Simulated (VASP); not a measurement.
A run of VASP 6.6.1:

The input INCAR:

```
SYSTEM = ZrNb2C3
  PREC = Accurate
  ENCUT = 520
  EDIFF = 1E-6
  ISMEAR = 0
  SIGMA = 0.1
  LREAL = .False.
  LASPH = .True.
  NELM = 100
  ALGO = Normal
  ISIF = 2
  LWAVE = .False.
  LCHARG = .True.
  GGA = PE
  LELF = .True.
  LVHAR = .True.
  NBANDS = 34
```

File KPOINTS:

```
Automatic mesh
0
Gamma
  12 12 12
  0 0 0
```

The input POSCAR:

```
ZrNb2C3
1.0
    5.5283965028      0.0000000000      0.0000000000
   -2.7641982514      4.7877318136      0.0000000000
    0.0000000000      0.0000000000      2.9694583259
Zr Nb C
1 2 3
Direct
    0.0000000000      0.0000000000      0.0000000000
    0.3333333333      0.6666666667      0.0000000000
    0.6666666667      0.3333333333      0.0000000000
    0.5000000000      0.0000000000      0.5000000000
    0.5000000000      0.5000000000      0.5000000000
    0.0000000000      0.5000000000      0.5000000000
```

Potentials or basis: VASP PAW PBE potentials, release 64 (Zr_sv, Nb_sv, C).

Command:

```sh
$ cat potpaw_PBE.64/Zr_sv/POTCAR potpaw_PBE.64/Nb_sv/POTCAR potpaw_PBE.64/C/POTCAR > POTCAR
$ mpirun -np 1 vasp_std > vasp.out
```

Hardware: 1 thread of Intel(R) Xeon(R) 6975P-C (Granite Rapids), on a shared host.

**Question.** How long does it take, and how much memory?

**Answer.** Run time: 3.2 min on 1 thread of Intel(R) Xeon(R) 6975P-C (Granite Rapids) (shared host), peak memory 0.44 GiB. Counts: scf iterations 17, k points 133.
